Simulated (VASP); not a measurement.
# ZnCdTeSe (an interface model) in VASP: a series of runs

ZnCdTeSe (an interface model) is run at these levels: PBEsol; tasks: single point.

All numbers are computed with VASP 6.6.1; they aren't measurements. Logs are shortened: lines on timing, memory, paths and dates and some standing lists are left out, and cuts for length are marked.

**1. The cell of the first run**

The cell holds layers of an interface, 4 atoms: a = 4.289 Å, b = 4.289 Å, c = 6.081 Å, α = 90.00°, β = 90.00°, γ = 90.00°.

**2. Single point, PBEsol**

File INCAR:

```
PREC = Accurate ; ENCUT = 400
EDIFF = 1E-6 ; ISMEAR = -1
SIGMA = 0.05 ; LREAL = F
LASPH = T ; NELM = 120
ALGO = Normal ; ISIF = 2
LWAVE = F ; LCHARG = T
GGA = PS ; LELF = T
LVHAR = T ; NBANDS = 26
GGA_COMPAT = F
```

File KPOINTS:

```
Automatic mesh
0
Gamma
  6 6 4
```

File POSCAR:

```
ZnCdTeSe
1.0
    3.0329650000      3.0329650000      0.0000000000
   -3.0329650000      3.0329650000      0.0000000000
    0.0000000000      0.0000000000      6.0811959752
Cd Se Te Zn
1 1 1 1
Direct
    0.0000000000      0.0000000000      0.0186000000
    0.5000000000      0.0000000000      0.2716460000
    0.0000000000      0.5000000000      0.7285270000
    0.5000000000      0.5000000000      0.4832520000
```

Potentials or basis: VASP PAW PBE potentials, release 64 (Cd, Se, Te, Zn).

Command:

```
$ cat potpaw_PBE.64/Cd/POTCAR potpaw_PBE.64/Se/POTCAR potpaw_PBE.64/Te/POTCAR potpaw_PBE.64/Zn/POTCAR > POTCAR
$ mpirun -np 1 vasp_std > vasp.out
```

OUTCAR:

```text
PREC = Accurate
   ENCUT = 400
   EDIFF = 1E-6
   ISMEAR = -1
   LREAL = F
   LASPH = T
   NELM = 120
   ISIF = 2
   GGA = PS

 ion  position               nearest neighbor table
   1  0.000  0.000  0.019-   2 2.64   2 2.64   3 2.78   3 2.78
   2  0.500  0.000  0.272-   4 2.50   4 2.50   1 2.64   1 2.64
   3  0.000  0.500  0.729-   4 2.61   4 2.61   1 2.78   1 2.78
   4  0.500  0.500  0.483-   2 2.50   2 2.50   3 2.61   3 2.61

  LATTYP: Found a simple tetragonal cell.
 ALAT       =     4.2892602372
 C/A-ratio  =     1.4177726785

  Lattice vectors:

 A1 = (   3.0329650000,   3.0329650000,   0.0000000000)
 A2 = (  -3.0329650000,   3.0329650000,   0.0000000000)
 A3 = (   0.0000000000,   0.0000000000,   6.0811959752)

Analysis of symmetry for initial positions (statically):
=====================================================================
 Subroutine PRICEL returns:
 Original cell was already a primitive cell.

 Routine SETGRP: Setting up the symmetry group for a
 simple tetragonal supercell.

 Subroutine GETGRP returns: Found  4 space group operations
 (whereof  4 operations were pure point group operations)
 out of a pool of 16 trial point group operations.

The static configuration has the point symmetry C_2v.

Analysis of symmetry for dynamics (positions and initial velocities):
=====================================================================
 Subroutine PRICEL returns:
 Original cell was already a primitive cell.

 Routine SETGRP: Setting up the symmetry group for a
 simple tetragonal supercell.

 Subroutine GETGRP returns: Found  4 space group operations
 (whereof  4 operations were pure point group operations)
 out of a pool of 16 trial point group operations.

The dynamic configuration has the point symmetry C_2v.

 Subroutine INISYM returns: Found  4 space group operations
 (whereof  4 operations are pure point group operations),
 and found     1 'primitive' translations

----------------------------------------------------------------------------------------

                                     Primitive cell

  volume of cell :     111.8803

  direct lattice vectors                    reciprocal lattice vectors
[... 86 lines left out ...]
   LNONCOLLINEAR =      F non collinear calculations
   LSORBIT =      F    spin-orbit coupling
   LASPH  =      T    aspherical Exc in radial PAW
   ENCUT  =  400.0 eV  29.40 Ry    5.42 a.u.   6.99  6.99  9.92*2*pi/ulx,y,z
   NELM   =    120;   NELMIN=  2; NELMDL= -5     # of ELM steps
   EDIFF  = 0.1E-05   stopping-criterion for ELM
   LREAL  =      F    real-space projection
   EDIFFG = 0.1E-04   stopping-criterion for IOM
   NSW    =      0    number of steps for IOM
   IBRION =     -1    ionic relax: 0-MD 1-quasi-New 2-CG
   NFREE  =      0    steps in history (QN), initial steepest desc. (CG)
   ISIF   =      2    stress and relaxation
   ISYM   =      2    0-nonsym 1-usesym 2-fastsym
   POTIM  = 0.5000    time-step for ionic-motion
   TEBEG  =    0.0;   TEEND  =   0.0 temperature during run
   PSTRESS=    0.0 pullay stress
   NELECT =      36.0000    total number of electrons
   NUPDOWN=      -1.0000    fix difference up-down
   EMIN   =  10.00;   EMAX   =-10.00  energy-range for DOS
   EFERMI =   0.00;   METHOD = LEGACY
   ISMEAR =    -1;   SIGMA  =   0.05  broadening in eV -4-tet -1-fermi 0-gaus
   EFERMI_NEDOS =   21; number of points for ismear=-14 and -15
   IALGO  =     38    algorithm
   IMIX   =      4    mixing-type and parameters
     AMIX     =   0.40;   BMIX     =  1.00
     AMIX_MAG =   1.60;   BMIX_MAG =  1.00
  volume/ion in A,a.u.               =      27.97       188.75
  Fermi-wavevector in a.u.,A,eV,Ry     =   1.121823  2.119938 17.122758  1.258487
  Thomas-Fermi vector in A             =   2.258479
   LORBIT       =      0    0 simple, 1 ext, 2 COOP (PROOUT), +10 PAW based schemes
   GGA     = PS    functional components
   LHFCALC =     F    Hartree Fock is set to
   AEXX    =    0.0000 exact exchange contribution
   IVDW    =     0    specifies the selected vdW correction
   LEPSILON=     F    determine dielectric tensor
   LRPA    =     F    only Hartree local field effects (RPA)
 non-spin polarized calculation
  energy-cutoff  :      400.00
  volume of cell :      111.88
 maximum number of plane-waves:      2072
   NGX = 13   NGY = 13   NGZ = 19

 number of electron      36.0000014 magnetization

 Free energy of the ion-electron system (eV)
  ---------------------------------------------------
  ext. energy  EPLUGINS =         0.00000000
  ---------------------------------------------------
  free energy    TOTEN  =       -12.05218733 eV

  energy without entropy =      -12.05213539  energy(sigma->0) =      -12.05216136

 E-fermi :   2.4768     XC(G=0):  -9.1696

 val. band max:        2.1861295438   @ k =   0.0000   0.0000   0.0000
 cond. band min:       2.7374212817   @ k =   0.0000   0.0000   0.0000
 fundamental gap:      0.5512917379
 Fermi energy:         2.4768315341

 k-point     1 :       0.0000    0.0000    0.0000
  band No.  band energies     occupation
      1     -10.7683      2.00000
      2      -8.8738      2.00000
      3      -6.0450      2.00000
      4      -6.0146      2.00000
      5      -5.8913      2.00000
      6      -5.8377      2.00000
[... 685 lines left out ...]
     25       8.3840      0.00000
     26      10.4018      0.00000

 [... further k-points ...]

------------------------ aborting loop because EDIFF is reached ----------------------------------------

  FORCE on cell =-STRESS in cart. coord.  units (eV):
  Direction    XX          YY          ZZ          XY          YZ          ZX
  --------------------------------------------------------------------------------------
  -------------------------------------------------------------------------------------
  Total       -0.1033029     -0.1033029     -0.0447455      0.2397504      0.0000000      0.0000000
  in kB       -1.4793438     -1.4793438     -0.6407756      3.4333349      0.0000000      0.0000000
  external PRESSURE =      -1.1998210 kB  Pullay stress =       0.0000000 kB

 VOLUME and BASIS-vectors are now :
 -----------------------------------------------------------------------------
  energy-cutoff  :      400.00
  volume of cell :      111.88
      direct lattice vectors                 reciprocal lattice vectors
     3.032965000  3.032965000  0.000000000     0.164855183  0.164855183  0.000000000
    -3.032965000  3.032965000  0.000000000    -0.164855183  0.164855183  0.000000000
     0.000000000  0.000000000  6.081195975     0.000000000  0.000000000  0.164441338

 POSITION                                       TOTAL-FORCE (eV/Angst)
 -----------------------------------------------------------------------------------
      0.00000      0.00000      0.11311         0.000000      0.000000     -0.011850
      1.51648      1.51648      1.65193         0.000000      0.000000      0.018531
     -1.51648      1.51648      4.43032         0.000000      0.000000     -0.009325
      0.00000      3.03296      2.93875        -0.000000     -0.000000      0.002644
 -----------------------------------------------------------------------------------
    total drift:                                0.000000     -0.000000     -0.001688

  FREE ENERGIE OF THE ION-ELECTRON SYSTEM (eV)
  ---------------------------------------------------
  free  energy   TOTEN  =       -12.0521873300 eV

  energy  without entropy=      -12.0521353937  energy(sigma->0) =      -12.05216136
```

OSZICAR:

```text
N       E                     dE             d eps       ncg     rms          rms(c)
DAV:   1     0.211653036913E+03    0.21165E+03   -0.14271E+04  2496   0.114E+03
DAV:   2     0.234426048010E+01   -0.20931E+03   -0.20101E+03  2614   0.286E+02
DAV:   3    -0.124237615957E+02   -0.14768E+02   -0.14659E+02  2996   0.818E+01
DAV:   4    -0.126464972257E+02   -0.22274E+00   -0.22247E+00  3072   0.963E+00
DAV:   5    -0.126488685885E+02   -0.23714E-02   -0.23713E-02  2954   0.887E-01    0.747E+00
DAV:   6    -0.120822918252E+02    0.56658E+00   -0.13133E+00  3306   0.222E+01    0.580E+00
DAV:   7    -0.120562116427E+02    0.26080E-01   -0.53223E-01  2718   0.541E+00    0.263E+00
DAV:   8    -0.120522083583E+02    0.40033E-02   -0.34444E-02  2816   0.211E+00    0.469E-01
DAV:   9    -0.120520852978E+02    0.12306E-03   -0.28978E-03  2712   0.447E-01    0.226E-01
DAV:  10    -0.120521383109E+02   -0.53013E-04   -0.53309E-04  2746   0.193E-01    0.817E-02
DAV:  11    -0.120521782811E+02   -0.39970E-04   -0.11942E-04  2676   0.103E-01    0.222E-02
DAV:  12    -0.120521835332E+02   -0.52521E-05   -0.12843E-05  2716   0.276E-02    0.863E-03
DAV:  13    -0.120521872066E+02   -0.36734E-05   -0.50090E-06  2636   0.109E-02    0.278E-03
DAV:  14    -0.120521873300E+02   -0.12341E-06   -0.55929E-07  1918   0.543E-03
   1 F= -.12052187E+02 E0= -.12052161E+02  d E =-.519362E-04
```

stdout:

```text
POSCAR found type information on POSCAR CdSeTeZn
 POSCAR found :  4 types and       4 ions
 scaLAPACK will be used
 -----------------------------------------------------------------------------
|                                                                             |
|                                                                             |
|     You enforced a specific xc type in the INCAR file but a different       |
|     I HOPE YOU KNOW WHAT YOU ARE DOING!                                     |
|                                                                             |
 -----------------------------------------------------------------------------

 LDA part: xc-table for (Slater+PW92), standard interpolation
 POSCAR, INCAR and KPOINTS ok, starting setup
 FFT: planning ... GRIDC
 FFT: planning ... GRID_SOFT
 FFT: planning ... GRID
 WAVECAR not read
 entering main loop
```

Run time: 2 min. Hardware: 1 thread of Intel Xeon 8259CL, shared host; peak memory 0.26 GiB.

Results:

```yaml
Free_energy: -12.0522 eV
Pressure: -0.1 GPa
Largest_force: 0.019 eV/Å
Band_gap_on_the_k_mesh: 0.55 eV, direct
```

Forces in eV/Å, atoms in the order of the input:
```
Cd   0.000  0.000 -0.012
Se   0.000  0.000  0.019
Te   0.000  0.000 -0.009
Zn   0.000  0.000  0.003
```

Levels at points of the mesh, in eV from the valence-band top:
```tsv
k point	band 15	band 16	band 17	band 18	band 19	band 20	band 21	band 22
(0.00, 0.00, 0.00)	-2.26	-0.29	-0.11	0.00	0.55	2.63	2.78	4.97
(0.50, 0.00, 0.00)	-2.68	-2.39	-1.70	-0.39	2.59	3.93	4.87	5.08
(0.00, 0.50, 0.00)	-2.73	-2.32	-1.26	-0.81	3.34	3.35	4.98	5.02
(0.50, 0.50, 0.00)	-2.42	-2.28	-2.07	-1.95	2.38	2.53	2.53	3.03
(0.00, 0.00, 0.50)	-1.99	-1.65	-1.03	-0.73	2.67	3.05	3.43	3.82
(0.50, 0.00, 0.50)	-1.69	-1.05	-0.96	-0.30	1.32	2.38	5.15	5.43
(0.00, 0.50, 0.50)	-1.22	-1.05	-0.90	-0.78	1.52	2.17	5.26	5.39
(0.50, 0.50, 0.50)	-2.84	-2.73	-2.63	-2.52	4.43	4.54	4.64	5.05
```

Caveat: the PAW data sets were made with another functional, which shifts forces and pressure a little; spin-orbit coupling is left out, which moves the levels of the heavy elements.

(Continued in part 2 of 2.)
